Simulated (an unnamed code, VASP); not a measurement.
**Mo3H in VASP and in the unnamed code**

The input INCAR:

```
PREC     = Accurate       # precision mode
ENCUT    = 600            # plane-wave cutoff, eV
EDIFF    = 1E-6           # SCF threshold, eV
ISMEAR   = 0              # smearing method
SIGMA    = 0.2            # smearing width, eV
LREAL    = False          # projectors in reciprocal space
LASPH    = True           # aspherical terms in the spheres
NELM     = 60             # most SCF steps
ALGO     = Normal         # electronic algorithm
ISIF     = 3              # what is computed and relaxed
LWAVE    = False          # write WAVECAR
LCHARG   = False          # write CHGCAR
GGA      = PE             # functional
IBRION   = 2              # ionic algorithm
NSW      = 36             # ionic steps
EDIFFG   = -0.08          # ionic threshold
```

The input KPOINTS:

```
Automatic mesh
0
Gamma
  7 7 3
```

Contents of POSCAR:

```
Mo3H
1.0
    3.3199890900      0.0000000000      0.0000000000
   -1.6599945500      2.8751948900      0.0000000000
    0.0000000000      0.0000000000      7.6837177400
H Mo
1 3
Direct
    0.0000000000      0.0000000000      0.5000000000
    0.3333333300      0.6666666700      0.5000000000
    0.0000000000      0.0000000000      0.7706889300
    0.0000000000      0.0000000000      0.2293110700
```

Input for the unnamed code:

```yaml
crystal:
  lattice:
    - [3.31998909, 0.0, 0.0]
    - [-1.65999455, 2.87519489, 0.0]
    - [0.0, 0.0, 7.68371774]
  atoms:
    - { symbol: H, position: [0.0, 0.0, 0.5] }
    - { symbol: Mo, position: [0.33333333, 0.66666667, 0.5] }
    - { symbol: Mo, position: [0.0, 0.0, 0.77068893] }
    - { symbol: Mo, position: [0.0, 0.0, 0.22931107] }
basis:
  ecutwfc: 420
kpoints:
  mp_grid: { grid: [7, 7, 3] }
hamiltonian:
  xc: pbe
scf:
  occupations: { method: gaussian, width: 0.2 }
  lower_state_search: "off"
output:
  forces: true
  stress: true
  eigenvalues: true
relax:
  adjacent_minimum: "off"
  f_tol: 0.08
  max_steps: 16
  cell: { stress_tol: 0.8 }
```

Alike in both runs: task relaxation of cell and atoms; functional PBE; k mesh 7 × 7 × 3; occupations gaussian, width 0.2 eV; no spin polarisation.

|  | VASP | unnamed code |
| --- | --- | --- |
| version | VASP 6.6.1 | unnamed code |
| potentials or method | VASP PAW PBE potentials, release 64 (H, Mo_sv), cutoff 600 eV | scalar-relativistic, plane waves, PAW |
| valence electrons in the cell | 43 | 43 |

|  | VASP | unnamed code | unnamed code less VASP |
| --- | --- | --- | --- |
| gap on the k mesh at the Fermi level, each at its own relaxed structure (eV) | none | none | - |
| relaxed volume (Å³/atom) | 13.43 | 13.40 | -0.021 |
| relaxed length of the cell vector where the two differ most in proportion (Å) | 6.720 | 6.682 | -0.0375 |

A gap of «none» marks a metal or a gap that the smearing closes.

Noted on VASP's run: the volume moved by over 15 %.

How long it took:

|  | VASP | unnamed code |
| --- | --- | --- |
| wall time | not given | 25 s |
| run on | 1 core | 1 thread |
| processor | Intel Xeon 6975P-C (Granite Rapids) | Arm Neoverse V2 |
| launch command | `mpirun -np 1 vasp_std > vasp.out` | `dft run input.yaml --threads 1 --pin off --max-ram 2560MiB --backend cpu --events-out ev --progress --plain --runs-dir out` |

Each time is that of a single run on a shared host, so it is rough. The unnamed code's time covers its whole relaxation, of 9 steps. The unnamed code was a development build.
